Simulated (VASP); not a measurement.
# TiO2 (I4_1/amd) in VASP: single point with r2SCAN

Aim: the single point of TiO2 with r2SCAN.

All numbers are computed with VASP 6.6.1; they aren't measurements. Logs are shortened: lines on timing, memory, paths and dates and some standing lists are left out, and cuts for length are marked.

### 1 The cell of the first run

Symmetry: I4_1/amd, No. 141, tetragonal system. Conventional cell: a = 3.799 Å, b = 3.799 Å, c = 9.700 Å, α = 90.00°, β = 90.00°, γ = 90.00°. Within 2.6 Å of Ti (site symmetry -4m2) lie 6 O at 1.95 to 2.00 Å. Within 2.6 Å of O (site symmetry 2mm) lie 3 Ti at 1.95 to 2.00 Å and 2 O at 2.47 Å.

### 2 Single point, r2SCAN

Input file POSCAR:

```
TiO2
1.0
   -1.8994484773      1.8994484773      4.8498387184
    1.8994484773     -1.8994484773      4.8498387184
    1.8994484773      1.8994484773     -4.8498387184
Ti O
2 4
Direct
    0.0000000000      0.0000000000      0.0000000000
    0.7500000000      0.2500000000      0.5000000000
    0.9564669609      0.4564669609      0.5000000000
    0.2064669609      0.2064669609      0.0000000000
    0.5435330391      0.0435330391      0.5000000000
    0.7935330391      0.7935330391      0.0000000000
```

Input file INCAR.step1:

```
SYSTEM = TiO2
ALGO = Normal ; EDIFF = 1E-5
ENCUT = 910 ; GGA = PE
GGA_COMPAT = .FALSE. ; ISMEAR = 0
LASPH = .TRUE. ; LCHARG = .FALSE.
LREAL = .FALSE. ; LWAVE = .TRUE.
NBANDS = 33 ; NELM = 120
PREC = Accurate ; SIGMA = 0.02
```

Input file INCAR.step2:

```
SYSTEM = TiO2
ALGO = Normal ; EDIFF = 1E-6
ENCUT = 910 ; GGA_COMPAT = .FALSE.
ISIF = 2 ; ISMEAR = 0
ISTART = 1 ; LASPH = .TRUE.
LCHARG = .TRUE. ; LELF = .TRUE.
LMIXTAU = .TRUE. ; LREAL = .FALSE.
LVHAR = .TRUE. ; LWAVE = .FALSE.
METAGGA = R2SCAN ; NBANDS = 33
NELM = 120 ; PREC = Accurate
SIGMA = 0.02
```

Input file KPOINTS:

```
k-points
0
G
  10 10 10
  0 0 0
```

Potentials or basis: VASP PAW PBE potentials, release 64 (Ti_sv, O_h).

Launch:

```sh
$ cat potpaw_PBE.64/Ti_sv/POTCAR potpaw_PBE.64/O_h/POTCAR > POTCAR
$ cp INCAR.step1 INCAR
$ mpirun -np 1 vasp_std > vasp.out
$ cp INCAR.step2 INCAR
$ mpirun -np 1 vasp_std > vasp.out
```

OUTCAR:

```text
SYSTEM = TiO2
   EDIFF = 1E-6
   ENCUT = 910
   ISIF = 2
   ISMEAR = 0
   ISTART = 1
   LASPH = .TRUE.
   LREAL = .FALSE.
   METAGGA = R2SCAN
   NELM = 120
   PREC = Accurate

 ion  position               nearest neighbor table
   1  0.000  0.000  0.000-   5 1.95   3 1.95   5 1.95   3 1.95   4 2.00   6 2.00
   2  0.750  0.250  0.500-   6 1.95   4 1.95   6 1.95   4 1.95   3 2.00   5 2.00
   3  0.956  0.456  0.500-   1 1.95   1 1.95   2 2.00
   4  0.206  0.206  0.000-   2 1.95   2 1.95   1 2.00
   5  0.544  0.044  0.500-   1 1.95   1 1.95   2 2.00
   6  0.794  0.794  0.000-   2 1.95   2 1.95   1 2.00

  LATTYP: Found a body centered tetragonal cell.
 ALAT       =     3.7988969546
 C/A-ratio  =     2.5532878498

  Lattice vectors:

 A1 = (  -1.8994484773,   1.8994484773,   4.8498387184)
 A2 = (   1.8994484773,  -1.8994484773,   4.8498387184)
 A3 = (   1.8994484773,   1.8994484773,  -4.8498387184)

Analysis of symmetry for initial positions (statically):
=====================================================================
 Subroutine PRICEL returns:
 Original cell was already a primitive cell.

 Routine SETGRP: Setting up the symmetry group for a
 body centered tetragonal supercell.

 Subroutine GETGRP returns: Found 16 space group operations
 (whereof  8 operations were pure point group operations)
 out of a pool of 16 trial point group operations.

The static configuration has the point symmetry D_2d.
 The point group associated with its full space group is D_4h.

Analysis of symmetry for dynamics (positions and initial velocities):
=====================================================================
 Subroutine PRICEL returns:
 Original cell was already a primitive cell.

 Routine SETGRP: Setting up the symmetry group for a
 body centered tetragonal supercell.

 Subroutine GETGRP returns: Found 16 space group operations
 (whereof  8 operations were pure point group operations)
 out of a pool of 16 trial point group operations.

The dynamic configuration has the point symmetry D_2d.
 The point group associated with its full space group is D_4h.

 Subroutine INISYM returns: Found 16 space group operations
 (whereof  8 operations are pure point group operations),
 and found     1 'primitive' translations

----------------------------------------------------------------------------------------

                                     Primitive cell

  volume of cell :      69.9910

  direct lattice vectors                    reciprocal lattice vectors
    -1.899448477  1.899448477  4.849838718     0.000000000  0.263234305  0.103096212
     1.899448477 -1.899448477  4.849838718     0.263234305  0.000000000  0.103096212
     1.899448477  1.899448477 -4.849838718     0.263234305  0.263234305  0.000000000

  length of vectors
     5.544072928  5.544072928  5.544072928     0.282703251  0.282703251  0.372269524

  position of ions in fractional coordinates (direct lattice)
     0.000000000  0.000000000  0.000000000
     0.750000000  0.250000000  0.500000000
     0.956466961  0.456466961  0.500000000
     0.206466961  0.206466961  0.000000000
     0.543533039  0.043533039  0.500000000
     0.793533039  0.793533039  0.000000000

  ion indices of the primitive-cell ions
   primitive index   ion index
                 1           1
                 2           2
                 3           3
                 4           4
                 5           5
                 6           6

----------------------------------------------------------------------------------------

 KPOINTS: k-points

Automatic generation of k-mesh.
 Grid dimensions read from file:
 generate k-points for:   10   10   10

 Generating k-lattice:

  Cartesian coordinates                     Fractional coordinates (reciprocal lattice)
     0.000000000  0.026323431  0.010309621     0.100000000  0.000000000  0.000000000
     0.026323431  0.000000000  0.010309621     0.000000000  0.100000000  0.000000000
     0.026323431  0.026323431  0.000000000     0.000000000  0.000000000  0.100000000

  Length of vectors
     0.028270325  0.028270325  0.037226952

  Shift w.r.t. Gamma in fractional coordinates (k-lattice)
     0.000000000  0.000000000  0.000000000

 Subroutine IBZKPT returns following result:
 ===========================================

 Found    102 irreducible k-points:

 Following reciprocal coordinates:
            Coordinates               Weight
  0.000000  0.000000  0.000000      1.000000
  0.100000 -0.000000  0.000000      8.000000
  0.200000 -0.000000  0.000000      8.000000
  0.300000  0.000000 -0.000000      8.000000
  0.400000  0.000000 -0.000000      8.000000
  0.500000  0.000000 -0.000000      4.000000
[... 16 lines left out ...]
  0.300000  0.300000 -0.000000      8.000000
  0.400000  0.300000 -0.000000     16.000000
 [... further k-points ...]
   k-points           NKPTS =    102   k-points in BZ     NKDIM =    102   number of bands    NBANDS=     33
   number of dos      NEDOS =    301   number of ions     NIONS =      6
   total plane-waves  NPLWV = 175616
   dimension x,y,z NGX =    56 NGY =   56 NGZ =   56
   dimension x,y,z NGXF=   112 NGYF=  112 NGZF=  112
   ions per type =               2   4
   NGX,Y,Z   is equivalent  to a cutoff of  16.79, 16.79, 16.79 a.u.
   NGXF,Y,Z  is equivalent  to a cutoff of  33.58, 33.58, 33.58 a.u.
 SYSTEM =  TiO2
   PREC   = accura    normal or accurate (medium, high low for compatibility)
   ISTART =      1    job   : 0-new  1-cont  2-samecut
   ICHARG =      0    charge: 1-file 2-atom 10-const
   ISPIN  =      1    spin polarized calculation?
   LNONCOLLINEAR =      F non collinear calculations
   LSORBIT =      F    spin-orbit coupling
   LASPH  =      T    aspherical Exc in radial PAW
   ENCUT  =  910.0 eV  66.88 Ry    8.18 a.u.  13.64 13.64 13.64*2*pi/ulx,y,z
   NELM   =    120;   NELMIN=  2; NELMDL=  0     # of ELM steps
   EDIFF  = 0.1E-05   stopping-criterion for ELM
   LREAL  =      F    real-space projection
   EDIFFG = 0.1E-04   stopping-criterion for IOM
   NSW    =      0    number of steps for IOM
   IBRION =     -1    ionic relax: 0-MD 1-quasi-New 2-CG
   NFREE  =      0    steps in history (QN), initial steepest desc. (CG)
   ISIF   =      2    stress and relaxation
   ISYM   =      2    0-nonsym 1-usesym 2-fastsym
   POTIM  = 0.5000    time-step for ionic-motion
   TEBEG  =    0.0;   TEEND  =   0.0 temperature during run
   PSTRESS=    0.0 pullay stress
   NELECT =      48.0000    total number of electrons
   NUPDOWN=      -1.0000    fix difference up-down
   EMIN   =  10.00;   EMAX   =-10.00  energy-range for DOS
   EFERMI =   0.00;   METHOD = LEGACY
   ISMEAR =     0;   SIGMA  =   0.02  broadening in eV -4-tet -1-fermi 0-gaus
   EFERMI_NEDOS =   21; number of points for ismear=-14 and -15
   IALGO  =     38    algorithm
   IMIX   =      4    mixing-type and parameters
     AMIX     =   0.40;   BMIX     =  1.00
     AMIX_MAG =   1.60;   BMIX_MAG =  1.00
  volume/ion in A,a.u.               =      11.67        78.72
  Fermi-wavevector in a.u.,A,eV,Ry     =   1.443692  2.728182 28.357886  2.084246
  Thomas-Fermi vector in A             =   2.562071
   LORBIT       =      0    0 simple, 1 ext, 2 COOP (PROOUT), +10 PAW based schemes
   METAGGA = R2SCAN    functional components
   LHFCALC =     F    Hartree Fock is set to
   AEXX    =    0.0000 exact exchange contribution
   IVDW    =     0    specifies the selected vdW correction
   LEPSILON=     F    determine dielectric tensor
   LRPA    =     F    only Hartree local field effects (RPA)
 non-spin polarized calculation
 Gauss-broadening in eV      SIGMA  =   0.02
  energy-cutoff  :      910.00
  volume of cell :       69.99
 maximum number of plane-waves:      4389
   NGX = 27   NGY = 27   NGZ = 27

 number of electron      48.0000000 magnetization

 Free energy of the ion-electron system (eV)
  ---------------------------------------------------
  ext. energy  EPLUGINS =         0.00000000
  ---------------------------------------------------
  free energy    TOTEN  =       -69.89878487 eV

  energy without entropy =      -69.89878487  energy(sigma->0) =      -69.89878487

 E-fermi :   3.3610     XC(G=0): -11.3203

 val. band max:        3.2212339298   @ k =  -0.4000   0.4000   0.0000
 cond. band min:       5.7662098518   @ k =   0.0000   0.0000   0.0000
 fundamental gap:      2.5449759220
 Fermi energy:         3.3610158499

 k-point     1 :       0.0000    0.0000    0.0000
  band No.  band energies     occupation
      1     -55.4277      2.00000
      2     -55.3760      2.00000
      3     -30.8092      2.00000
      4     -30.5835      2.00000
      5     -30.5835      2.00000
      6     -30.5218      2.00000
[... 25 lines left out ...]
     32       8.6287      0.00000
     33       8.7620      0.00000

 k-point     2 :       0.1000   -0.0000    0.0000
  band No.  band energies     occupation
      1     -55.4266      2.00000
      2     -55.3767      2.00000
      3     -30.8067      2.00000
      4     -30.5964      2.00000
      5     -30.5843      2.00000
      6     -30.5273      2.00000
[... 25 lines left out ...]
     32       8.8099      0.00000
     33       9.0621      0.00000

 k-point     3 :       0.2000   -0.0000    0.0000
  band No.  band energies     occupation
      1     -55.4234      2.00000
      2     -55.3788      2.00000
      3     -30.8004      2.00000
      4     -30.6286      2.00000
      5     -30.5862      2.00000
      6     -30.5405      2.00000
[... 25 lines left out ...]
     32       9.1706      0.00000
     33       9.4941      0.00000

 k-point     4 :       0.3000    0.0000   -0.0000
  band No.  band energies     occupation
      1     -55.4189      2.00000
      2     -55.3820      2.00000
      3     -30.7930      2.00000
      4     -30.6673      2.00000
      5     -30.5883      2.00000
      6     -30.5533      2.00000
[... 25 lines left out ...]
     32       9.3865      0.00000
     33       9.7658      0.00000

 k-point     5 :       0.4000    0.0000   -0.0000
  band No.  band energies     occupation
      1     -55.4145      2.00000
      2     -55.3852      2.00000
      3     -30.7866      2.00000
      4     -30.6995      2.00000
      5     -30.5899      2.00000
      6     -30.5600      2.00000
[... 604 lines left out ...]
 k-point    22 :      -0.2000    0.2000    0.0000
  band No.  band energies     occupation
      1     -55.4213      2.00000
      2     -55.3794      2.00000
      3     -30.8063      2.00000
      4     -30.6443      2.00000
      5     -30.6069      2.00000
      6     -30.5587      2.00000
[... 25 lines left out ...]
     32       9.9039      0.00000
     33       9.9583      0.00000

 k-point    23 :       0.3000    0.3000   -0.0000
  band No.  band energies     occupation
      1     -55.4079      2.00000
      2     -55.3900      2.00000
      3     -30.7692      2.00000
      4     -30.7144      2.00000
      5     -30.6309      2.00000
      6     -30.5909      2.00000
[... 25 lines left out ...]
     32       9.9014      0.00000
     33      10.7507      0.00000

 k-point    24 :       0.4000    0.3000   -0.0000
  band No.  band energies     occupation
      1     -55.4046      2.00000
      2     -55.3922      2.00000
      3     -30.7723      2.00000
      4     -30.7356      2.00000
      5     -30.6337      2.00000
      6     -30.6063      2.00000
[... 25 lines left out ...]
     32       9.9080      0.00000
     33      10.8344      0.00000

 [... further k-points ...]
[... 5 lines left out ...]
  --------------------------------------------------------------------------------------
  -------------------------------------------------------------------------------------
  Total       -1.5299259     -1.5299259     -1.8838775      0.0000000      0.0000000      0.0000000
  in kB      -35.0218148    -35.0218148    -43.1241874      0.0000000      0.0000000      0.0000000
  external PRESSURE =     -37.7226057 kB  Pullay stress =       0.0000000 kB

 VOLUME and BASIS-vectors are now :
 -----------------------------------------------------------------------------
  energy-cutoff  :      910.00
  volume of cell :       69.99
      direct lattice vectors                 reciprocal lattice vectors
    -1.899448477  1.899448477  4.849838718     0.000000000  0.263234305  0.103096212
     1.899448477 -1.899448477  4.849838718     0.263234305  0.000000000  0.103096212
     1.899448477  1.899448477 -4.849838718     0.263234305  0.263234305  0.000000000

 POSITION                                       TOTAL-FORCE (eV/Angst)
 -----------------------------------------------------------------------------------
      0.00000      0.00000      0.00000        -0.000000     -0.000000     -0.000000
      0.00000      1.89945      2.42492        -0.000000     -0.000000     -0.000000
     -0.00000      1.89945      4.42758        -0.000000      0.000000     -0.061363
      0.00000      0.00000      2.00266         0.000000     -0.000000     -0.061363
      0.00000      1.89945      0.42226        -0.000000      0.000000      0.061363
      0.00000      0.00000      7.69701         0.000000     -0.000000      0.061363
 -----------------------------------------------------------------------------------
    total drift:                               -0.000000     -0.000000      0.000000

  FREE ENERGIE OF THE ION-ELECTRON SYSTEM (eV)
  ---------------------------------------------------
  free  energy   TOTEN  =       -69.8987848668 eV

  energy  without entropy=      -69.8987848668  energy(sigma->0) =      -69.89878487
```

It took 58 min on 1 thread of Intel Xeon Platinum 8488C (Sapphire Rapids), shared host; peak memory 0.74 GiB.

Results:

```
Free energy            : -69.8988 eV
Pressure               : -3.8 GPa
Largest force          : 0.061 eV/Å
Band gap on the k mesh : 2.54 eV (least direct gap 2.85 eV)
```

Forces on the atoms (eV/Å):
```
Ti   0.000  0.000  0.000
Ti   0.000  0.000  0.000
O    0.000  0.000 -0.061
O    0.000  0.000 -0.061
O    0.000  0.000  0.061
O    0.000  0.000  0.061
```

Levels at points of the mesh, in eV from the valence-band top:
| k point | band 22 | band 23 | band 24 | band 25 | band 26 | band 27 |
| --- | --- | --- | --- | --- | --- | --- |
| (0.00, 0.00, 0.00) | -0.80 | -0.43 | -0.43 | 2.55 | 3.22 | 4.41 |
| (0.50, 0.00, 0.00) | -0.90 | -0.87 | -0.67 | 3.62 | 3.87 | 3.95 |
| (0.50, 0.50, 0.00) | -2.00 | -0.04 | -0.04 | 3.64 | 3.64 | 4.10 |
| (0.50, 0.50, 0.50) | -1.26 | -0.10 | -0.10 | 2.87 | 2.87 | 4.14 |

Caveat: the cell stands under tension; the PAW data sets were made with another functional, which shifts forces and pressure a little. A k mesh can miss the band edges.
